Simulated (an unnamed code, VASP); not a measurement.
**One calculation of GeSO, two programs**

File POSCAR:

```
GeSO
1.0
    3.1581354640      0.0000000000      0.0000000000
   -1.5790677320      2.7350255404      0.0000000000
    0.0000000000      0.0000000000     28.6526853976
Ge O S
1 1 1
Direct
    0.0000000000      0.0000000000      0.3200238476
    0.3333333333      0.6666666667      0.3516694159
    0.6666666667      0.3333333333      0.2706267887
```

Contents of INCAR.step1:

```
ALGO = Normal
DIPOL = 0.5 0.5 0.314
EDIFF = 1E-5
ENCUT = 520
GGA = PE
IDIPOL = 3
ISIF = 2
ISMEAR = 0
LASPH = T
LCHARG = F
LDIPOL = T
LREAL = F
LWAVE = T
NBANDS = 20
NELM = 60
PREC = Accurate
SIGMA = 0.01
```

INCAR.step2

```
AEXX = 0.25
ALGO = Normal
DIPOL = 0.5 0.5 0.314
EDIFF = 1E-6
ENCUT = 520
GGA = PE
IDIPOL = 3
ISIF = 2
ISMEAR = 0
ISTART = 1
LASPH = T
LCHARG = F
LDIPOL = T
LHFCALC = T
LREAL = F
LWAVE = F
NBANDS = 20
NELM = 60
PREC = Accurate
PRECFOCK = Normal
SIGMA = 0.01
```

File KPOINTS:

```
k-points
0
Gamma
  6 6 1
```

Input for the unnamed code:

```yaml
crystal:
  lattice:
    - [3.158135464, 0.0, 0.0]
    - [-1.579067732, 2.7350255404, 0.0]
    - [0.0, 0.0, 28.6526853976]
  atoms:
    - { symbol: Ge, position: [0.0, 0.0, 0.3200238476] }
    - { symbol: O, position: [0.3333333333, 0.6666666667, 0.3516694159] }
    - { symbol: S, position: [0.6666666667, 0.3333333333, 0.2706267887] }
  periodic: [true, true, false]
kpoints:
  mp_grid: { grid: [6, 6, 1] }
  band_path:
    path: [[0.0, 0.0, 0.0], [0.5, 0.0, 0.0], [0.3333333333, 0.3333333333, 0.0]]
    npoints: 1
hamiltonian:
  xc: pbe0
scf:
  occupations: { method: fixed }
  n_extra_bands: 4
output:
  forces: true
  stress: true
  eigenvalues: true
```

Alike in both runs: task single point; functional PBE0; k mesh 6 × 6 × 1; no spin polarisation.

|  | VASP | unnamed code |
| --- | --- | --- |
| version | VASP 6.6.1 | unnamed code |
| potentials or method | VASP PAW PBE potentials, release 64 (Ge_d, O, S) | plane waves, PAW |
| plane-wave cutoff (eV) | 520 | 420 |
| occupations | gaussian, width 0.01 eV | fixed |
| valence electrons in the cell | 26 | 26 |

|  | VASP | unnamed code | unnamed code less VASP |
| --- | --- | --- | --- |
| gap on the k mesh at the Fermi level (eV) | 2.33 | 2.33 | -0.003 |
| rms of the force components (eV/Å) | 0.102 | 0.103 | +0.0013 |

Atom by atom the forces differ by 0.030 eV/Å (rms over components). The unnamed code's warnings: stress exchange threshold loose, stress scf threshold loose.

Time and hardware:

|  | unnamed code | VASP |
| --- | --- | --- |
| wall time | 51 s | not given |
| run on | 4 threads | 1 core |
| processor | Arm Neoverse V2 | Intel Xeon 8481C |
| launch command | `dft run input.yaml --threads 4 --pin off --max-ram 5529MiB --backend cpu --events-out ev --progress --plain --runs-dir out` | `mpirun -np 1 vasp_std > vasp.out` |

Each run was timed once on a shared host, so it is rough. A time includes anything else that the run computed. The unnamed code was a development build. These times show the scale of the cost.
